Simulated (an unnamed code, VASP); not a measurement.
# PbSe in VASP and in the unnamed code

```
Pb Se
1.0
     4.47299    0.00000    0.00000
    -0.01045    4.47298    0.00000
    -2.23127   -2.23649   12.15872
Pb Se
2 2
Direct
  0.80684 0.80730 0.61844
  0.18545 0.19981 0.38238
  0.28733 0.32315 0.62319
  0.68427 0.69990 0.37796
```

Alike in both runs: task single point; functional PBE; k mesh 6 × 6 × 3; occupations fermi-dirac, width 0.05 eV; no spin polarisation.

|  | VASP | unnamed code |
| --- | --- | --- |
| version | VASP 6.6.1 | unnamed code |
| potentials or method | VASP PAW PBE potentials, release 64 (Pb_d, Se) | unnamed-code PAW |
| plane-wave cutoff (eV) | 520 | 420 |
| valence electrons in the cell | 40 | 60 |

The unnamed code gave:

* gap on the k mesh at the Fermi level (eV): 1.56
* least direct gap on the mesh (eV): 1.56
* rms of the force components (eV/Å): 0.217

Which values does VASP return?

gap on the k mesh at the Fermi level (eV): 1.56; least direct gap on the mesh (eV): 1.56; rms of the force components (eV/Å): 0.214.

Atom by atom the forces differ by 0.003 eV/Å (rms over components). VASP's potentials hold 40 valence electrons a cell and the unnamed code's 60, so a difference there can come from the potentials and not from the codes.

Spin-orbit coupling is off throughout. Noted on the unnamed code's run: odd divisions of the mesh miss points on the zone boundary, where band edges often lie, so the gap on the mesh can be too wide.

Cost of the runs:

|  | VASP | unnamed code |
| --- | --- | --- |
| wall time | not given | 27 s |
| run on | 1 core | 2 threads |
| processor | Intel Xeon 8259CL | Arm Neoverse V1 |
| launch command | `mpirun -np 1 vasp_std > vasp.out` | `dft run input.yaml --threads 2 --pin off --max-ram 5120MiB --backend cpu --events-out ev --progress --plain --runs-dir out` |

Each time is that of a single run on a shared host, so it is rough. A time includes anything else that the run computed. The unnamed code was a development build. These times show the scale of the cost.
